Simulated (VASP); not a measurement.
# C (I4_1/amd) in VASP: further runs

C is run at these levels: PBE; tasks: single point.

Everything below comes from runs of VASP 6.6.1. Logs are shortened: lines on timing, memory, paths and dates and some standing lists are left out, and cuts for length are marked.

## 1. The cell of the first run

The structure is tetragonal, space group I4_1/amd (No. 141). Conventional cell: a = 2.551 Å, b = 2.551 Å, c = 3.563 Å, α = 90.00°, β = 90.00°, γ = 90.00°. C (site symmetry -4m2) has 4 C at 1.56 Å within 2.1 Å.

## 2. Single point, PBE

INCAR reads:

```
SYSTEM = C
PREC     = Accurate       ! precision mode
ENCUT    = 600            ! plane-wave cutoff, eV
EDIFF    = 1E-6           ! SCF threshold, eV
ISMEAR   = 0              ! smearing method
SIGMA    = 0.01           ! smearing width, eV
LREAL    = .FALSE.        ! projectors in reciprocal space
LASPH    = .TRUE.         ! aspherical terms in the spheres
NELM     = 120            ! most SCF steps
ALGO     = Normal         ! electronic algorithm
ISIF     = 2              ! what is computed and relaxed
LWAVE    = .FALSE.        ! write WAVECAR
LCHARG   = .TRUE.         ! write CHGCAR
GGA      = PE             ! functional
LELF     = .TRUE.         ! ELF
LVHAR    = .TRUE.       
NBANDS   = 11             ! bands
GGA_COMPAT= .FALSE.
```

KPOINTS reads:

```
regular mesh
0
G
  10 10 10
  0 0 0
```

POSCAR reads:

```
C
1.0
    0.0000000000      1.8036610268      1.7816320589
    1.8036610268      0.0000000000      1.7816320589
    1.8036610268      1.8036610268      0.0000000000
C
2
Direct
    0.0000000000      0.0000000000      0.0000000000
    0.2500000000      0.2500000000      0.2500000000
```

Potentials or basis: VASP PAW PBE potentials, release 64 (C).

Command:

```sh
> cat potpaw_PBE.64/C/POTCAR > POTCAR
> mpirun -np 1 vasp_std > vasp.out
```

OUTCAR:

```text
SYSTEM = C
   PREC = Accurate
   ENCUT = 600
   EDIFF = 1E-6
   ISMEAR = 0
   LREAL = .FALSE.
   LASPH = .TRUE.
   NELM = 120
   ISIF = 2
   GGA = PE

 ion  position               nearest neighbor table
   1  0.000  0.000  0.000-   2 1.56   2 1.56   2 1.56   2 1.56
   2  0.250  0.250  0.250-   1 1.56   1 1.56   1 1.56   1 1.56

  LATTYP: Found a body centered tetragonal cell.
 ALAT       =     2.5507618860
 C/A-ratio  =     1.3969411011

  Lattice vectors:

 A1 = (   0.0000000000,  -1.8036610268,  -1.7816320589)
 A2 = (   0.0000000000,   1.8036610268,  -1.7816320589)
 A3 = (   1.8036610268,   0.0000000000,   1.7816320589)

Analysis of symmetry for initial positions (statically):
=====================================================================
 Subroutine PRICEL returns:
 Original cell was already a primitive cell.

 Routine SETGRP: Setting up the symmetry group for a
 body centered tetragonal supercell.

 Subroutine GETGRP returns: Found 16 space group operations
 (whereof  8 operations were pure point group operations)
 out of a pool of 16 trial point group operations.

The static configuration has the point symmetry D_2d.
 The point group associated with its full space group is D_4h.

Analysis of symmetry for dynamics (positions and initial velocities):
=====================================================================
 Subroutine PRICEL returns:
 Original cell was already a primitive cell.

 Routine SETGRP: Setting up the symmetry group for a
 body centered tetragonal supercell.

 Subroutine GETGRP returns: Found 16 space group operations
 (whereof  8 operations were pure point group operations)
 out of a pool of 16 trial point group operations.

The dynamic configuration has the point symmetry D_2d.
 The point group associated with its full space group is D_4h.

 Subroutine INISYM returns: Found 16 space group operations
 (whereof  8 operations are pure point group operations),
 and found     1 'primitive' translations

----------------------------------------------------------------------------------------

                                     Primitive cell

  volume of cell :      11.5920

  direct lattice vectors                    reciprocal lattice vectors
     0.000000000  1.803661027  1.781632059    -0.277213951  0.277213951  0.280641560
     1.803661027  0.000000000  1.781632059     0.277213951 -0.277213951  0.280641560
[... 91 lines left out ...]
   ISIF   =      2    stress and relaxation
   ISYM   =      2    0-nonsym 1-usesym 2-fastsym
   POTIM  = 0.5000    time-step for ionic-motion
   TEBEG  =    0.0;   TEEND  =   0.0 temperature during run
   PSTRESS=    0.0 pullay stress
   NELECT =       8.0000    total number of electrons
   NUPDOWN=      -1.0000    fix difference up-down
   EMIN   =  10.00;   EMAX   =-10.00  energy-range for DOS
   EFERMI =   0.00;   METHOD = LEGACY
   ISMEAR =     0;   SIGMA  =   0.01  broadening in eV -4-tet -1-fermi 0-gaus
   EFERMI_NEDOS =   21; number of points for ismear=-14 and -15
   IALGO  =     38    algorithm
   IMIX   =      4    mixing-type and parameters
     AMIX     =   0.40;   BMIX     =  1.00
     AMIX_MAG =   1.60;   BMIX_MAG =  1.00
  volume/ion in A,a.u.               =       5.80        39.11
  Fermi-wavevector in a.u.,A,eV,Ry     =   1.446724  2.733911 28.477115  2.093009
  Thomas-Fermi vector in A             =   2.564760
   LORBIT       =      0    0 simple, 1 ext, 2 COOP (PROOUT), +10 PAW based schemes
   GGA     = PE    functional components
   LHFCALC =     F    Hartree Fock is set to
   AEXX    =    0.0000 exact exchange contribution
   IVDW    =     0    specifies the selected vdW correction
   LEPSILON=     F    determine dielectric tensor
   LRPA    =     F    only Hartree local field effects (RPA)
 non-spin polarized calculation
 Gauss-broadening in eV      SIGMA  =   0.01
  energy-cutoff  :      600.00
  volume of cell :       11.59
 maximum number of plane-waves:       393
   NGX = 11   NGY = 11   NGZ = 11

 number of electron       8.0000000 magnetization

 Free energy of the ion-electron system (eV)
  ---------------------------------------------------
  ext. energy  EPLUGINS =         0.00000000
  ---------------------------------------------------
  free energy    TOTEN  =       -18.18322348 eV

  energy without entropy =      -18.18322348  energy(sigma->0) =      -18.18322348

 E-fermi :   9.6470     XC(G=0): -13.1425

 val. band max:        9.5377880929   @ k =   0.0000   0.0000   0.0000
 cond. band min:      13.3474763421   @ k =   0.4000   0.4000   0.0000
 fundamental gap:      3.8096882492
 Fermi energy:         9.6470354413

 k-point     1 :       0.0000    0.0000    0.0000
  band No.  band energies     occupation
      1     -11.7698      2.00000
      2       9.3578      2.00000
      3       9.3578      2.00000
      4       9.5378      2.00000
      5      14.8496      0.00000
      6      15.0003      0.00000
      7      15.0003      0.00000
      8      22.2537      0.00000
      9      28.4400      0.00000
     10      35.4029      0.00000
     11      36.0098      0.00000
[... 309 lines left out ...]
 k-point    24 :       0.4000    0.3000    0.0000
  band No.  band energies     occupation
      1      -7.1838      2.00000
      2       1.5237      2.00000
      3       3.5353      2.00000
      4       4.0665      2.00000
      5      13.9636      0.00000
      6      17.2165      0.00000
      7      23.2648      0.00000
      8      23.3201      0.00000
      9      30.8709      0.00000
     10      32.1074      0.00000
     11      39.7279      0.00000

 [... further k-points ...]

------------------------ aborting loop because EDIFF is reached ----------------------------------------

  FORCE on cell =-STRESS in cart. coord.  units (eV):
  Direction    XX          YY          ZZ          XY          YZ          ZX
  --------------------------------------------------------------------------------------
  -------------------------------------------------------------------------------------
  Total       -0.8021221     -0.8021221     -0.0040369      0.0000000     -0.0000000      0.0000000
  in kB     -110.8646784   -110.8646784     -0.5579636      0.0000000     -0.0000000      0.0000000
  external PRESSURE =     -74.0957735 kB  Pullay stress =       0.0000000 kB

 VOLUME and BASIS-vectors are now :
 -----------------------------------------------------------------------------
  energy-cutoff  :      600.00
  volume of cell :       11.59
      direct lattice vectors                 reciprocal lattice vectors
     0.000000000  1.803661027  1.781632059    -0.277213951  0.277213951  0.280641560
     1.803661027  0.000000000  1.781632059     0.277213951 -0.277213951  0.280641560
     1.803661027  1.803661027  0.000000000     0.277213951  0.277213951 -0.280641560

 POSITION                                       TOTAL-FORCE (eV/Angst)
 -----------------------------------------------------------------------------------
      0.00000      0.00000      0.00000         0.000000      0.000000      0.000000
      0.90183      0.90183      0.89082        -0.000000     -0.000000      0.000000
 -----------------------------------------------------------------------------------
    total drift:                                0.000000      0.000000      0.000000

  FREE ENERGIE OF THE ION-ELECTRON SYSTEM (eV)
  ---------------------------------------------------
  free  energy   TOTEN  =       -18.1832234753 eV

  energy  without entropy=      -18.1832234753  energy(sigma->0) =      -18.18322348
```

Wall time 19 s (1 thread of Intel Xeon (Emerald Rapids), shared host); peak memory 0.12 GiB.

What came out:

| Property | Result |
| --- | --- |
| Free energy | -18.1832 eV |
| Pressure | -7.4 GPa |
| Band gap on the k mesh | 3.81 eV (least direct gap 5.31 eV) |

Caveat: the stress differs along the axes, from -11 to -0 GPa. A k mesh can miss the band edges.

## 3. Single point, PBE (strained cell)

INCAR reads:

```
PREC = Accurate
ENCUT = 600
EDIFF = 1E-6
ISMEAR = 0
SIGMA = 0.02
LREAL = F
LASPH = T
NELM = 120
ALGO = Normal
ISIF = 2
LWAVE = F
LCHARG = T
GGA = PE
LELF = T
LVHAR = T
NBANDS = 11
GGA_COMPAT = F
```

KPOINTS reads:

```
regular mesh
0
Gamma
  10 10 10
```

POSCAR reads:

```
C
1.0
    0.0000000000      1.8036610268      1.8192708634
    1.8036610268      0.0000000000      1.8192708634
    1.8036610268      1.8036610268      0.0000000000
C
2
Direct
    0.0000000000      0.0000000000      0.0000000000
    0.2500000000      0.2500000000      0.2500000000
```

Potentials or basis: VASP PAW PBE potentials, release 64 (C).

Command:

```sh
> cat potpaw_PBE.64/C/POTCAR > POTCAR
> mpirun -np 1 vasp_std > vasp.out
```

Run time: 11 s. Hardware: 1 thread of Intel Xeon 8481C, shared host; peak memory 0.12 GiB.

It converged, with:

```
Free energy            : -18.1681 eV
Pressure               : -15.6 GPa
Band gap on the k mesh : 3.97 eV (least direct gap 5.40 eV)
```

Stress tensor (GPa, compression positive):
```
-13.02   0.00   0.00
  0.00 -13.02   0.00
  0.00   0.00 -20.75
```

Levels at points of the mesh, in eV from the valence-band top:
| k point | band 1 | band 2 | band 3 | band 4 | band 5 | band 6 | band 7 | band 8 | band 9 |
| --- | --- | --- | --- | --- | --- | --- | --- | --- | --- |
| (0.00, 0.00, 0.00) | -20.96 | -0.13 | 0.00 | 0.00 | 5.40 | 5.40 | 5.50 | 12.33 | 18.72 |
| (0.50, 0.00, 0.00) | -15.42 | -12.95 | -2.81 | -2.66 | 8.07 | 8.27 | 8.37 | 15.26 | 21.24 |
| (0.50, 0.50, 0.00) | -12.60 | -12.60 | -6.00 | -6.00 | 4.76 | 4.76 | 16.09 | 16.09 | 22.33 |
| (0.50, 0.00, 0.50) | -12.47 | -12.47 | -6.13 | -6.13 | 4.56 | 4.56 | 16.13 | 16.13 | 22.44 |

Caveat: the cell differs from its parent crystal (strained cell); the stress differs along the axes, from -21 to -13 GPa.

## 4. Single point, PBE (strained cell)

INCAR reads:

```
ALGO = Normal
EDIFF = 1E-6
ENCUT = 600
GGA = PE
GGA_COMPAT = False
ISIF = 2
ISMEAR = 0
LASPH = True
LCHARG = False
LREAL = False
LWAVE = False
NBANDS = 11
NELM = 120
PREC = Accurate
SIGMA = 0.02
```

KPOINTS reads:

```
k-points
0
Gamma
  10 10 10
```

POSCAR reads:

```
C
1.0
    0.0000000000      1.8036610268      1.7816320589
    1.8036610268      0.0000000000      1.7816320589
    1.8036610268      1.8036610268      0.0000000000
C
2
Direct
    0.0000000000      0.0000000000      0.0000000000
    0.2500000000      0.2500000000      0.2500000000
```

Command:

```sh
> cat potpaw_PBE.64/C/POTCAR > POTCAR
> mpirun -np 1 vasp_std > vasp.out
```

It took 6.2 s on 1 thread of Intel Xeon 8481C, shared host; peak memory 0.12 GiB.

It converged, with:

```
Free energy            : -18.1832 eV
Pressure               : -7.4 GPa
Band gap on the k mesh : 3.81 eV (least direct gap 5.31 eV)
```

Stress tensor (GPa, compression positive):
```
-11.09   0.00   0.00
  0.00 -11.09   0.00
  0.00   0.00  -0.06
```

Levels at points of the mesh, in eV from the valence-band top:
```
           k point  band 2  band 3  band 4  band 5  band 6  band 7
(0.00, 0.00, 0.00)   -0.18   -0.18    0.00    5.31    5.46    5.46
(0.50, 0.00, 0.00)  -13.26   -2.97   -2.76    8.14    8.20    8.60
(0.50, 0.50, 0.00)  -12.61   -6.41   -6.41    4.41    4.41   16.40
(0.50, 0.00, 0.50)  -12.79   -6.23   -6.23    4.69    4.69   16.33
```

Caveat: the cell differs from its parent crystal (strained cell); the stress differs along the axes, from -11 to -0 GPa. A k mesh can miss the band edges.

## 5. Overview

```csv
cell,smearing,gap on the mesh (eV),pressure (GPa)
"a = 2.535, b = 2.535, c = 2.551 Å, angles 59.8, 59.8, 60.4°, 2 atoms",gaussian 0.01 eV,3.81,-7.4
"a = 2.562, b = 2.562, c = 2.551 Å, angles 60.1, 60.1, 59.7°, 2 atoms",gaussian 0.02 eV,3.97,-15.6
"a = 2.535, b = 2.535, c = 2.551 Å, angles 59.8, 59.8, 60.4°, 2 atoms",gaussian 0.02 eV,3.81,-7.4
```

Alike in all rows: task single point; level PBE; potentials or basis VASP PAW PBE potentials, release 64 (C); no spin polarisation; k mesh 10 × 10 × 10; cutoff (eV) 600.

Caveats: the stress differs along the axes, from -11 to -0 GPa (at least some runs); the stress differs along the axes, from -21 to -13 GPa (at least some runs).

Absolute energies hang on the potentials; compare differences alone.
